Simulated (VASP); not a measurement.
Write the native input for VASP 6.6.1 that does the following.

| Quantity | Value |
| --- | --- |
| Task | single point |
| Functional | PBE |
| Potentials or basis | VASP PAW PBE potentials, release 64 (N, C) |
| Cutoff | 520 eV |
| k mesh | 4 × 4 × 3 |
| Occupations | gaussian, width 0.1 eV |
| Spin | no spin polarisation |
| Dipole correction | no |
| Further INCAR settings | LREAL = Auto; ALGO = Normal; EDIFF = 1e-06; NBANDS = 74 |

The structure of C26N (a cell with a defect) lies in POSCAR:

```
C26N
1.0
    4.9330655670     -4.2721600996      0.0000000000
   -6.1663319588     -2.1360800497      0.0000000000
    0.0000000000      0.0000000000     -8.4654494173
N C
1 26
Direct
    0.5583354792      0.8614366874      0.7500000000
    0.1483261377      0.7148675371      0.7500000000
    0.7415206408      0.5949099301      0.7500000000
    0.2864494340      0.4271564984      0.7500000000
    0.8538058148      0.2780162301      0.7500000000
    0.4315671612      0.1538503163      0.7500000000
   -0.0084853322     -0.0265298456      0.7500000000
    0.5704193574      0.8566768389      0.2500000000
    0.1417880627      0.7138448660      0.2500000000
    0.7132478474      0.5710106795      0.2500000000
    0.2847054797      0.4281331974      0.2500000000
    0.8560750370      0.2852139697      0.2500000000
    0.4275242501      0.1424081425      0.2500000000
   -0.0010772491     -0.0004862644      0.2500000000
    0.3362510647      0.6746400112      0.7500000000
    0.9087029703      0.5226246627      0.7500000000
    0.4902679894      0.4021591621      0.7500000000
    0.0386890393      0.2190840708      0.7500000000
    0.6083771959      0.0881492904      0.7500000000
    0.1923202069      0.9531209323      0.7500000000
    0.5227980770      0.6186206247      0.2500000000
    0.0941801368      0.4757360025      0.2500000000
    0.6656180074      0.3329263831      0.2500000000
    0.2370027551      0.1899933669      0.2500000000
    0.8084508144      0.0471258058      0.2500000000
    0.3799314541      0.9043084916      0.2500000000
    0.9513034060      0.7614786030      0.2500000000
```

This cell differs from its parent crystal: atoms taken out, then relaxed in part.

One way to write it, as run:

INCAR

```
SYSTEM = C26N
ALGO = Normal ; EDIFF = 1E-6
ENCUT = 520 ; GGA = PE
ISIF = 2 ; ISMEAR = 0
LASPH = .TRUE. ; LCHARG = .FALSE.
LREAL = Auto ; LWAVE = .FALSE.
NBANDS = 74 ; NELM = 80
PREC = Accurate ; SIGMA = 0.1
```

KPOINTS

```
k-points
0
G
  4 4 3
  0 0 0
```

Potentials or basis: VASP PAW PBE potentials, release 64 (N, C).

Run with:

```bash
$ cat potpaw_PBE.64/N/POTCAR potpaw_PBE.64/C/POTCAR > POTCAR
$ mpirun -np 1 vasp_std > vasp.out
```

It gave:

* Pressure: -3.1 GPa
* Largest force: 0.058 eV/Å
* Band gap on the k mesh: zero (an odd number of electrons rules out a gap without spin polarisation)

Caveat: the cell differs from its parent crystal (atoms taken out, then relaxed in part); an odd number of electrons without spin polarisation forces a metal; a magnetic or distorted state may lie lower.

It took 5.5 min on 1 thread of AMD EPYC 9R45 96-Core Processor (Zen 5), with other jobs on the host, peak memory 0.51 GiB.
